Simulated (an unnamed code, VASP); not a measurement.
## Bi in VASP and in the unnamed code

File INCAR:

```
SYSTEM = Bi
PREC = Accurate ; ENCUT = 520
EDIFF = 1E-6 ; ISMEAR = -1
SIGMA = 0.03 ; LREAL = .False.
LASPH = .True. ; NELM = 60
ALGO = Normal ; ISIF = 2
LWAVE = .False. ; LCHARG = .False.
GGA = PE ; NBANDS = 22
```

The input KPOINTS:

```
Automatic mesh
0
Gamma
  9 9 3
  0 0 0
```

POSCAR

```
Bi
1.0
    4.6297803057      0.0000000000      0.0000000000
   -2.3148901529      4.0095073588      0.0000000000
    0.0000000000      0.0000000000     11.8290000000
Bi
2
Direct
    0.3333333333      0.6666666667      0.2500000000
    0.6666666667      0.3333333333      0.7500000000
```

Input for the unnamed code:

```yaml
crystal:
  lattice:
    - [4.6297803057, 0.0, 0.0]
    - [-2.3148901529, 4.0095073588, 0.0]
    - [0.0, 0.0, 11.829]
  atoms:
    - { symbol: Bi, position: [0.3333333333, 0.6666666667, 0.25] }
    - { symbol: Bi, position: [0.6666666667, 0.3333333333, 0.75] }
kpoints:
  mp_grid: { grid: [9, 9, 3] }
  band_path:
    path:
      - [0.0, 0.0, 0.0]
      - [0.5, 0.0, 0.0]
      - [0.3333333333, 0.3333333333, 0.0]
      - [0.0, 0.0, 0.0]
      - [0.0, 0.0, 0.5]
      - [0.5, 0.0, 0.5]
      - [0.3333333333, 0.3333333333, 0.5]
      - [0.0, 0.0, 0.5]
      - [0.5, 0.0, 0.5]
    npoints: 5
scf:
  occupations: { method: fermi_dirac, width: 0.03 }
hamiltonian:
  xc: pbe
  pseudopotentials: { kind: all_electron, lapw: { basis_error: 0.0005 } }
output:
  forces: true
  stress: true
  eigenvalues: true
```

Change from the starting cell: equal xx and yy strain of +2 %.

Alike in both runs: task single point; functional PBE; k mesh 9 × 9 × 3; occupations fermi-dirac, width 0.03 eV; no spin polarisation.

|  | VASP | unnamed code |
| --- | --- | --- |
| version | VASP 6.6.1 | unnamed code |
| potentials or method | VASP PAW PBE potentials, release 64 (Bi_d), cutoff 520 eV | all-electron LAPW, scalar-relativistic |

|  | VASP | unnamed code | unnamed code less VASP |
| --- | --- | --- | --- |
| pressure (GPa) | -3.1 | -3.0 | +0.02 |
| traceless stress, the component that is largest in VASP (GPa) | 2.70 | 2.70 | +0.002 |

The unnamed code ran all-electron here, and VASP with PAW potentials.

Spin-orbit coupling is off throughout.

Cost of the runs:

- unnamed code: 6 s of wall time on 1 thread of an Intel Xeon Platinum 8488C (Sapphire Rapids), started by `dft run input.yaml --threads 1 --pin off --max-ram 3072MiB --backend cpu --events-out ev --progress --plain --runs-dir out`.

Each run was timed once on a shared host, so it is rough. A run may also have computed things that aren't shown. The unnamed code was a development build.
